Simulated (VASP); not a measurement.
Runs of VASP 6.6.1 on Te. It takes space group P3_121 (No. 152, trigonal). Conventional cell: a = 4.530 Å, b = 4.530 Å, c = 5.937 Å, α = 90.00°, β = 90.00°, γ = 120.00°. Te (site symmetry 2) has 6 Te at 2.89 to 3.51 Å within 3.8 Å. 

```csv
smearing,gap on the mesh (eV),pressure (GPa),largest force (eV/Å)
methfessel-paxton 0.6 eV,0.46,-0.1,0.02
methfessel-paxton 0.01 eV,0.46,0.0,-
methfessel-paxton 0.1 eV,0.46,0.0,-
gaussian 1 eV,(a),0.6,0.28
```

Alike in all rows: task single point; level PBE; potentials or basis VASP PAW PBE potentials, release 64 (Te); no spin polarisation; cell as given; k mesh 8 × 8 × 6; cutoff (eV) 500.

Problem. Estimate the missing entries.

Solution. (a) 0.47.

Caveats: spin-orbit coupling is left out, which moves the levels of the heavy elements; so wide a smearing shifts energies and pressures (at least some runs).

A k mesh can miss the band edges, and the runs leave out spin-orbit coupling on Te.

Cost: 4 timed runs behind this (PBE single point; inputs of 3 atoms) took 46 to 97 s of wall time each, on one MPI rank of Intel Xeon (Emerald Rapids) or Intel Xeon 8481C. Launch command: `mpirun -np 1 vasp_std > vasp.out`. The hosts were shared with other jobs.
